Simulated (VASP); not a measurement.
# KTaO3 (Pm-3m) in VASP: further runs

KTaO3 is run at these levels: PBEsol; tasks: vibrations by perturbation theory.

Everything below comes from runs of VASP 6.6.1. Logs are shortened: lines on timing, memory, paths and dates and some standing lists are left out, and cuts for length are marked.

## (1) The cell of the first run

Symmetry: Pm-3m, No. 221, cubic system. The conventional cell has a = 3.959 Å, b = 3.959 Å, c = 3.959 Å, α = 90.00°, β = 90.00°, γ = 90.00°. K (site symmetry m-3m) has 12 O at 2.80 Å and 8 Ta at 3.43 Å within 3.7 Å. Within 2.6 Å of Ta (site symmetry m-3m) lie 6 O at 1.98 Å. Within 2.6 Å of O (site symmetry 4/mmm) lie 2 Ta at 1.98 Å.

## (2) Vibrations by perturbation theory, PBEsol (12.41 Å³/atom)

File INCAR:

```
SYSTEM = KTaO3
PREC = Accurate
ENCUT = 600
EDIFF = 1E-8
ISMEAR = 0
SIGMA = 0.01
LREAL = .False.
LASPH = .True.
NELM = 120
ALGO = Normal
ISIF = 2
LWAVE = .False.
LCHARG = .True.
GGA = PS
NBANDS = 27
IBRION = 8
NSW = 1
LEPSILON = .True.
GGA_COMPAT = .False.
```

File KPOINTS:

```
regular mesh
0
Gamma
  8 8 8
  0 0 0
```

File POSCAR:

```
KTaO3
1.0
    3.9586359803      0.0000000000      0.0000000000
    0.0000000000      3.9586359803      0.0000000000
    0.0000000000      0.0000000000      3.9586359803
K Ta O
1 1 3
Direct
    0.5000000000      0.5000000000      0.5000000000
    0.0000000000      0.0000000000      0.0000000000
    0.5000000000      0.0000000000      0.0000000000
    0.0000000000      0.5000000000      0.0000000000
    0.0000000000      0.0000000000      0.5000000000
```

Potentials or basis: VASP PAW PBE potentials, release 64 (K_sv, Ta_pv, O).

The run is started by

```
$ cat potpaw_PBE.64/K_sv/POTCAR potpaw_PBE.64/Ta_pv/POTCAR potpaw_PBE.64/O/POTCAR > POTCAR
$ mpirun -np 1 vasp_std > vasp.out
```

OUTCAR:

```text
SYSTEM = KTaO3
   PREC = Accurate
   ENCUT = 600
   EDIFF = 1E-8
   ISMEAR = 0
   LREAL = .False.
   LASPH = .True.
   NELM = 120
   ISIF = 2
   GGA = PS
   IBRION = 8
   NSW = 1
   LEPSILON = .True.

 ion  position               nearest neighbor table
   1  0.500  0.500  0.500-   3 2.80   4 2.80   5 2.80   3 2.80   4 2.80   3 2.80   5 2.80   3 2.80
                             4 2.80   5 2.80   4 2.80   5 2.80   2 3.43   2 3.43   2 3.43   2 3.43
   2  0.000  0.000  0.000-   3 1.98   4 1.98   5 1.98   5 1.98   4 1.98   3 1.98   1 3.43   1 3.43
                             1 3.43   1 3.43   1 3.43   1 3.43   1 3.43   1 3.43
   3  0.500  0.000  0.000-   2 1.98   2 1.98   1 2.80   1 2.80   1 2.80   1 2.80
   4  0.000  0.500  0.000-   2 1.98   2 1.98   1 2.80   1 2.80   1 2.80   1 2.80
   5  0.000  0.000  0.500-   2 1.98   2 1.98   1 2.80   1 2.80   1 2.80   1 2.80

  LATTYP: Found a simple cubic cell.
 ALAT       =     3.9586359803

  Lattice vectors:

 A1 = (   3.9586359803,   0.0000000000,   0.0000000000)
 A2 = (   0.0000000000,   3.9586359803,   0.0000000000)
 A3 = (   0.0000000000,   0.0000000000,   3.9586359803)

Analysis of symmetry for initial positions (statically):
=====================================================================
 Subroutine PRICEL returns:
 Original cell was already a primitive cell.

 Routine SETGRP: Setting up the symmetry group for a
 simple cubic supercell.

 Subroutine GETGRP returns: Found 48 space group operations
 (whereof 48 operations were pure point group operations)
 out of a pool of 48 trial point group operations.

The static configuration has the point symmetry O_h .

Analysis of symmetry for dynamics (positions and initial velocities):
=====================================================================
 Subroutine PRICEL returns:
 Original cell was already a primitive cell.

 Routine SETGRP: Setting up the symmetry group for a
 simple cubic supercell.

 Subroutine GETGRP returns: Found 48 space group operations
 (whereof 48 operations were pure point group operations)
 out of a pool of 48 trial point group operations.

The dynamic configuration has the point symmetry O_h .

 Subroutine INISYM returns: Found 48 space group operations
 (whereof 48 operations are pure point group operations),
 and found     1 'primitive' translations

----------------------------------------------------------------------------------------

                                     Primitive cell

  volume of cell :      62.0350

  direct lattice vectors                    reciprocal lattice vectors
     3.958635980  0.000000000  0.000000000     0.252612265  0.000000000  0.000000000
     0.000000000  3.958635980  0.000000000     0.000000000  0.252612265  0.000000000
     0.000000000  0.000000000  3.958635980     0.000000000  0.000000000  0.252612265

  length of vectors
     3.958635980  3.958635980  3.958635980     0.252612265  0.252612265  0.252612265

  position of ions in fractional coordinates (direct lattice)
     0.500000000  0.500000000  0.500000000
[... 943 lines left out ...]
 -----------------------------------------------------------------------------
    -0.03097  0.00000  0.00000
     0.00000  0.01714  0.00000
     0.00000  0.00000  0.00287

 MACROSCOPIC STATIC DIELECTRIC TENSOR (including local field effects in DFT)
 ------------------------------------------------------
           5.485729     0.000000    -0.000000
           0.000000     5.485729    -0.000000
           0.000000     0.000000     5.485729
 ------------------------------------------------------

 PIEZOELECTRIC TENSOR (including local field effects)  for field in x, y, z        (e  Angst)
          XX          YY          ZZ          XY          YZ          ZX
  --------------------------------------------------------------------------------
  x     0.00000     0.00000     0.00000     0.00000     0.00000     0.00000
  y     0.00000     0.00000     0.00000     0.00000     0.00000     0.00000
  z     0.00000     0.00000     0.00000     0.00000     0.00000     0.00000

 PIEZOELECTRIC TENSOR (including local field effects)  for field in x, y, z        (C/m^2)
          XX          YY          ZZ          XY          YZ          ZX
  --------------------------------------------------------------------------------
  x     0.00000     0.00000     0.00000     0.00000     0.00000     0.00000
  y     0.00000     0.00000     0.00000     0.00000     0.00000     0.00000
  z     0.00000     0.00000     0.00000     0.00000     0.00000     0.00000

 BORN EFFECTIVE CHARGES (including local field effects) (in |e|, cummulative output)
 ---------------------------------------------------------------------------------
 ion    1
    1     1.15321    -0.00000     0.00000
    2     0.00000     1.15321    -0.00000
    3    -0.00000    -0.00000     1.15321
 ion    2
    1     8.76380    -0.00000    -0.00000
    2     0.00000     8.76380     0.00000
    3     0.00000    -0.00000     8.76380
 ion    3
    1    -6.55225     0.00000     0.00000
    2     0.00000    -1.68238     0.00000
    3     0.00000    -0.00000    -1.68238
 ion    4
    1    -1.68238    -0.00000     0.00000
    2     0.00000    -6.55225    -0.00000
    3     0.00000    -0.00000    -1.68238
 ion    5
    1    -1.68238     0.00000     0.00000
    2     0.00000    -1.68238    -0.00000
    3    -0.00000    -0.00000    -6.55225

 INTERNAL STRAIN TENSOR FOR ION    5 for displacements in x,y,z  (eV/Angst):
          X           Y           Z          XY          YZ          ZX
  --------------------------------------------------------------------------------
  x     0.00000     0.00000     0.00000     0.00000     0.00000     0.00000
  y     0.00000     0.00000     0.00000     0.00000     0.00000     0.00000
  z     0.00000     0.00000     0.00000     0.00000     0.00000     0.00000

 SECOND DERIVATIVES (NOT SYMMETRIZED)
 ------------------------------------
               1X          1Y          1Z          2X          2Y          2Z          3X          3Y          3Z          4X          4Y          4Z          5X          5Y          5Z
  1X    -4.243764    0.000000    0.000000    2.420788    0.000000    0.000000    0.708418   -0.000000   -0.000000    0.557279    0.000000    0.000000    0.557279    0.000000    0.000000
  1Y    -0.000000   -4.243764    0.000000    0.000000    2.420788    0.000000   -0.000000    0.557279    0.000000   -0.000000    0.708418   -0.000000    0.000000    0.557279    0.000000
  1Z     0.000000    0.000000   -4.243764   -0.000000   -0.000000    2.420788   -0.000000   -0.000000    0.557279   -0.000000   -0.000000    0.557279   -0.000000   -0.000000    0.708418
  2X     2.422341    0.000000    0.000000   -4.065749    0.000000    0.000000    3.133901   -0.000000    0.000000   -0.745247   -0.000000   -0.000000   -0.745247   -0.000000   -0.000000
  2Y     0.000000    2.422341    0.000000    0.000000   -4.065749    0.000000   -0.000000   -0.745247   -0.000000   -0.000000    3.133901    0.000000   -0.000000   -0.745247   -0.000000
  2Z     0.000000    0.000000    2.422341    0.000000    0.000000   -4.065749   -0.000000    0.000000   -0.745247    0.000000    0.000000   -0.745247    0.000000   -0.000000    3.133901
  3X     0.708177    0.000000   -0.000000    3.133541   -0.000000   -0.000000  -14.611817    0.000000    0.000000    5.385050    0.000000   -0.000000    5.385050   -0.000000    0.000000
  3Y     0.000000    0.553507    0.000000    0.000000   -0.752787    0.000000    0.000000   -4.420983    0.000000    0.000000    5.391117    0.000000    0.000000   -0.770854    0.000000
  3Z     0.000000    0.000000    0.553507    0.000000    0.000000   -0.752787    0.000000    0.000000   -4.420983    0.000000    0.000000   -0.770854    0.000000    0.000000    5.391117
  4X     0.553507    0.000000    0.000000   -0.752787    0.000000    0.000000    5.391117    0.000000    0.000000   -4.420983    0.000000    0.000000   -0.770854    0.000000    0.000000
  4Y     0.000000    0.708177   -0.000000   -0.000000    3.133541   -0.000000    0.000000    5.385050    0.000000    0.000000  -14.611817    0.000000   -0.000000    5.385050    0.000000
  4Z     0.000000    0.000000    0.553507    0.000000    0.000000   -0.752787    0.000000    0.000000   -0.770854    0.000000    0.000000   -4.420983    0.000000    0.000000    5.391117
  5X     0.553507    0.000000    0.000000   -0.752787    0.000000    0.000000    5.391117    0.000000    0.000000   -0.770854    0.000000    0.000000   -4.420983    0.000000    0.000000
  5Y     0.000000    0.553507    0.000000    0.000000   -0.752787    0.000000    0.000000   -0.770854    0.000000    0.000000    5.391117    0.000000    0.000000   -4.420983    0.000000
  5Z    -0.000000   -0.000000    0.708177   -0.000000   -0.000000    3.133541    0.000000    0.000000    5.385050    0.000000    0.000000    5.385050    0.000000    0.000000  -14.611817

 Eigenvectors and eigenvalues of the dynamical matrix
 ----------------------------------------------------

   1 f  =   16.996173 THz   106.790106 2PiTHz  566.931317 cm-1    70.290493 meV
             X         Y         Z           dx          dy          dz
      1.979318  1.979318  1.979318     0.007372   -0.000876    0.000000
      0.000000  0.000000  0.000000     0.051529   -0.006125   -0.000000
      1.979318  0.000000  0.000000    -0.866520   -0.040526    0.000000
      0.000000  1.979318  0.000000     0.340957    0.102994   -0.000000
      0.000000  0.000000  1.979318     0.340957   -0.040526   -0.000000
[... 105 lines left out ...]
  15 f/i=    0.006617 THz     0.041575 2PiTHz    0.220716 cm-1     0.027365 meV
             X         Y         Z           dx          dy          dz
      1.979318  1.979318  1.979318     0.339804   -0.089377    0.149908
      0.000000  0.000000  0.000000     0.730117   -0.192040    0.322099
      1.979318  0.000000  0.000000     0.218001   -0.057385    0.096249
      0.000000  1.979318  0.000000     0.218173   -0.057340    0.096249
      0.000000  0.000000  1.979318     0.218173   -0.057385    0.096173

--------------------------------------------------------------------------------------------------------

 MACROSCOPIC STATIC DIELECTRIC TENSOR IONIC CONTRIBUTION
 ------------------------------------------------------
         108.666151    -0.000000    -0.000000
          -0.000000   108.666151     0.000000
          -0.000000     0.000000   108.666151
 ------------------------------------------------------

 ELASTIC MODULI CONTR FROM IONIC RELAXATION (kBar)
 Direction    XX          YY          ZZ          XY          YZ          ZX
 --------------------------------------------------------------------------------
 XX           0.0000      0.0000      0.0000      0.0000      0.0000      0.0000
 YY           0.0000      0.0000      0.0000      0.0000      0.0000      0.0000
 ZZ           0.0000      0.0000      0.0000      0.0000      0.0000      0.0000
 XY           0.0000      0.0000      0.0000      0.0000      0.0000      0.0000
 YZ           0.0000      0.0000      0.0000      0.0000      0.0000      0.0000
 ZX           0.0000      0.0000      0.0000      0.0000      0.0000      0.0000
 --------------------------------------------------------------------------------

 PIEZOELECTRIC TENSOR IONIC CONTR  for field in x, y, z        (C/m^2)
          XX          YY          ZZ          XY          YZ          ZX
  --------------------------------------------------------------------------------
  x     0.00000     0.00000     0.00000     0.00000     0.00000     0.00000
  y     0.00000     0.00000     0.00000     0.00000     0.00000     0.00000
  z     0.00000     0.00000     0.00000     0.00000     0.00000     0.00000
```

It took 62 min on 1 thread of Oxide Virtual Turin-like, shared host; peak memory 0.64 GiB.

Results:

```yaml
Electronic_dielectric_tensor_diagonal: 5.49
Born_charges_mean_of_the_diagonal: K +1.15; Ta +8.76; O -3.31 e
Highest_phonon_frequency_at_Γ_LO-TO_splitting_left_out: 567 cm⁻¹
```

Phonon frequencies in cm⁻¹ (negative: imaginary):
```
              q point                                            frequencies
(0.000, 0.000, 0.000)  0 0 0 118 118 118 192 192 192 249 249 249 567 567 567
```

Electronic dielectric tensor:
```
5.49 0.00 0.00
0.00 5.49 0.00
0.00 0.00 5.49
```

Born effective charge tensors (e):
atom 1, K
```
1.15 0.00 0.00
0.00 1.15 0.00
0.00 0.00 1.15
```
atom 2, Ta
```
8.76 0.00 0.00
0.00 8.76 0.00
0.00 0.00 8.76
```
atom 3, O
```
-6.55  0.00  0.00
 0.00 -1.68  0.00
 0.00  0.00 -1.68
```
atom 4, O
```
-1.68  0.00  0.00
 0.00 -6.55  0.00
 0.00  0.00 -1.68
```
atom 5, O
```
-1.68  0.00  0.00
 0.00 -1.68  0.00
 0.00  0.00 -6.55
```

Caveat: the cell stands under pressure or tension, which shifts response properties; the PAW data sets were made with another functional, which shifts forces and pressure a little; spin-orbit coupling is left out, which moves the levels of the heavy elements.

## (3) Vibrations by perturbation theory, PBEsol

This run uses another cell than the first one, of 12.66 Å³/atom.

File INCAR:

```
SYSTEM = KTaO3
PREC     = Accurate       ! precision mode
ENCUT    = 600            ! plane-wave cutoff, eV
EDIFF    = 1E-8           ! SCF threshold, eV
ISMEAR   = 0              ! smearing method
SIGMA    = 0.01           ! smearing width, eV
LREAL    = .FALSE.        ! projectors in reciprocal space
LASPH    = .TRUE.         ! aspherical terms in the spheres
NELM     = 120            ! most SCF steps
ALGO     = Normal         ! electronic algorithm
ISIF     = 2              ! what is computed and relaxed
LWAVE    = .FALSE.        ! write WAVECAR
LCHARG   = .FALSE.        ! write CHGCAR
GGA      = PS             ! functional
NBANDS   = 27             ! bands
IBRION   = 8              ! ionic algorithm
NSW      = 1              ! ionic steps
LEPSILON = .TRUE.         ! dielectric tensor by DFPT
GGA_COMPAT= .FALSE.
```

File KPOINTS:

```
Automatic mesh
0
G
  8 8 8
  0 0 0
```

POSCAR: that of step 2 with these lines changed.

```diff
@@ -2,5 +2,5 @@
 1.0
-    3.9586359803      0.0000000000      0.0000000000
-    0.0000000000      3.9586359803      0.0000000000
-    0.0000000000      0.0000000000      3.9586359803
+    3.9853843321      0.0000000000      0.0000000000
+    0.0000000000      3.9853843321      0.0000000000
+    0.0000000000      0.0000000000      3.9853843321
 K Ta O
```

Potentials or basis: VASP PAW PBE potentials, release 64 (K_sv, Ta_pv, O).

The run is started by

```
$ cat potpaw_PBE.64/K_sv/POTCAR potpaw_PBE.64/Ta_pv/POTCAR potpaw_PBE.64/O/POTCAR > POTCAR
$ mpirun -np 1 vasp_std > vasp.out
```

OUTCAR:

```text
SYSTEM = KTaO3
   PREC = Accurate
   ENCUT = 600
   EDIFF = 1E-8
   ISMEAR = 0
   LREAL = .FALSE.
   LASPH = .TRUE.
   NELM = 120
   ISIF = 2
   GGA = PS
   IBRION = 8
   NSW = 1
   LEPSILON = .TRUE.

 ion  position               nearest neighbor table
   1  0.500  0.500  0.500-   3 2.82   4 2.82   5 2.82   3 2.82   4 2.82   3 2.82   5 2.82   3 2.82
                             4 2.82   5 2.82   4 2.82   5 2.82   2 3.45   2 3.45   2 3.45   2 3.45
   2  0.000  0.000  0.000-   3 1.99   4 1.99   5 1.99   5 1.99   4 1.99   3 1.99   1 3.45   1 3.45
                             1 3.45   1 3.45   1 3.45   1 3.45   1 3.45   1 3.45
[... 1198 lines left out ...]
      1.992692  0.000000  0.000000    -0.000062   -0.000151   -0.241978
      0.000000  1.992692  0.000000    -0.000062   -0.000151   -0.241978
      0.000000  0.000000  1.992692    -0.000062   -0.000151   -0.242321

--------------------------------------------------------------------------------------------------------

 MACROSCOPIC STATIC DIELECTRIC TENSOR IONIC CONTRIBUTION
 ------------------------------------------------------
         201.683688     0.000000    -0.000000
           0.000000   201.683688    -0.000000
          -0.000000    -0.000000   201.683688
 ------------------------------------------------------

 ELASTIC MODULI CONTR FROM IONIC RELAXATION (kBar)
 Direction    XX          YY          ZZ          XY          YZ          ZX
 --------------------------------------------------------------------------------
 XX           0.0000      0.0000      0.0000      0.0000      0.0000      0.0000
 YY           0.0000      0.0000      0.0000      0.0000      0.0000      0.0000
 ZZ           0.0000      0.0000      0.0000      0.0000      0.0000      0.0000
 XY           0.0000      0.0000      0.0000      0.0000      0.0000      0.0000
 YZ           0.0000      0.0000      0.0000      0.0000      0.0000      0.0000
 ZX           0.0000      0.0000      0.0000      0.0000      0.0000      0.0000
 --------------------------------------------------------------------------------

 PIEZOELECTRIC TENSOR IONIC CONTR  for field in x, y, z        (C/m^2)
          XX          YY          ZZ          XY          YZ          ZX
  --------------------------------------------------------------------------------
  x     0.00000     0.00000     0.00000     0.00000     0.00000     0.00000
  y     0.00000     0.00000     0.00000     0.00000     0.00000     0.00000
  z     0.00000     0.00000     0.00000     0.00000     0.00000     0.00000
```

stdout:

```text
POSCAR found type information on POSCAR K TaO
 POSCAR found :  3 types and       5 ions
 scaLAPACK will be used
 -----------------------------------------------------------------------------
|                                                                             |
|                                                                             |
|     You enforced a specific xc type in the INCAR file but a different       |
[... 47 lines left out ...]
 force on displaced ion       3 direction 1 : -12.269  -0.000   0.000
 Born effective charge ion    3 direction 1 :  -6.588   0.000   0.000
 Linear response progress:
 first order change of Fermi-energy  -0.15463E-03
 force on displaced ion       3 direction 2 :   0.000  -4.618   0.000
 Born effective charge ion    3 direction 2 :   0.000  -1.676   0.000
 Born effective charges drift removed
 Linear response finished
```

It took 68 min on 1 thread of Oxide Virtual Turin-like, shared host; peak memory 0.66 GiB.

What came out:

- Electronic dielectric tensor (diagonal): 5.53
- Born charges (mean of the diagonal): K +1.15; Ta +8.79; O -3.31 e
- Highest phonon frequency at Γ, LO-TO splitting left out: 538 cm⁻¹

Phonon frequencies in cm⁻¹ (negative: imaginary):
```csv
q point,frequencies
"(0.000, 0.000, 0.000)",0 0 0 91 91 91 183 183 183 257 257 257 538 538 538
```

Electronic dielectric tensor:
```
5.53 0.00 0.00
0.00 5.53 0.00
0.00 0.00 5.53
```

Born effective charge tensors (e):
atom 1, K
```
1.15 0.00 0.00
0.00 1.15 0.00
0.00 0.00 1.15
```
atom 2, Ta
```
8.79 0.00 0.00
0.00 8.79 0.00
0.00 0.00 8.79
```
atom 3, O
```
-6.59  0.00  0.00
 0.00 -1.68  0.00
 0.00  0.00 -1.68
```
atom 4, O
```
-1.68  0.00  0.00
 0.00 -6.59  0.00
 0.00  0.00 -1.68
```
atom 5, O
```
-1.68  0.00  0.00
 0.00 -1.68  0.00
 0.00  0.00 -6.59
```

Caveat: the PAW data sets were made with another functional, which shifts forces and pressure a little; spin-orbit coupling is left out, which moves the levels of the heavy elements.
